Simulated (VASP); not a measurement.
Write the native input for VASP 6.6.1 that does the following.

| Property | Result |
| --- | --- |
| Task | single point |
| Functional | PBE |
| Dispersion | D3(BJ) |
| Potentials or basis | VASP PAW PBE potentials, release 64 (C, Si) |
| Cutoff | 520 eV |
| k mesh | 6 × 6 × 1 |
| Occupations | gaussian, width 0.05 eV |
| Spin | collinear spin |
| Starting moments | [0.0, 0.0, 0.0, 0.0, 0.0, 0.0, 0.0, 0.0, 0.0, 0.0, 0.0, 0.0, 0.0, 0.0, 0.0, 0.0, 2.0] μB |
| Dipole correction | yes |
| Further INCAR settings | LREAL = Auto; ALGO = Normal; EDIFF = 1e-07; NBANDS = 52 |

The structure of SiC16 lies in POSCAR:

```
SiC16
1.0
    4.9298676323      0.0000000000      0.0000000000
    0.0000000000      4.4224271195      0.0000000000
    0.0000000000      0.0000000000     22.6937497910
C Si
16 1
Direct
    0.2500000000      0.4155274488      0.1762599851
    0.7500000000      0.4155274488      0.1762599851
    0.0000000000      0.5195584910      0.2001803947
    0.5000000000      0.5195584910      0.2001803947
    0.0000000000      0.7272227621      0.2480852155
    0.5000000000      0.7272227621      0.2480852155
    0.2500000000      0.8312538043      0.2720056251
    0.7500000000      0.8312538043      0.2720056251
    0.2500000000      0.0442051686      0.3198734326
    0.7500000000      0.0442051686      0.3198734326
    0.0000000000      0.1500808487      0.3425973485
    0.5000000000      0.1500808487      0.3425973485
    0.0000000000      0.3779776253      0.3900566375
    0.5000000000      0.3779776253      0.3900566375
    0.2500000000      0.4764186278      0.4095290499
    0.7500000000      0.4764186278      0.4095290499
    0.4166666667      0.4764186278      0.5329110395
```

These files were run (other wordings do the same):

INCAR

```
SYSTEM = SiC16
  ALGO = Normal
  DIPOL = 0.5 0.5 0.309
  EDIFF = 1E-7
  ENCUT = 520
  GGA = PE
  IDIPOL = 3
  ISIF = 2
  ISMEAR = 0
  ISPIN = 2
  IVDW = 12
  KPAR = 4
  LASPH = .TRUE.
  LCHARG = .FALSE.
  LDIPOL = .TRUE.
  LORBIT = 11
  LREAL = Auto
  LWAVE = .FALSE.
  MAGMOM = 0 0 0 0 0 0 0 0 0 0 0 0 0 0 0 0 2
  NBANDS = 52
  NELM = 150
  PREC = Accurate
  SIGMA = 0.05
```

KPOINTS

```
k-points
0
G
  6 6 1
  0 0 0
```

Potentials or basis: VASP PAW PBE potentials, release 64 (C, Si).

The run is started by

```bash
$ cat potpaw_PBE.64/C/POTCAR potpaw_PBE.64/Si/POTCAR > POTCAR
$ mpirun -np 4 vasp_std > vasp.out
```

It gave:

The largest force is 3.408 eV/Å. The band gap on the k mesh is zero (filled and empty bands overlap) and the net moment is -2.00 μB per cell. The site moments are C -0.64, +0.02, -0.09, -0.01, -0.02, +0.03, -0.00, +0.22 (each value once); Si +0.02 μB and the valence electrons inside the program's atomic spheres are C 2.44, 2.63, 2.64, 2.65, 2.62, 2.67, 2.51 (each value once); Si 1.44. The dispersion energy per atom is -0.123 eV.

Run time: 42 min on 4 MPI ranks on Oxide Virtual Turin-like Processor, with other jobs on the host, peak memory 1.2 GiB a rank.
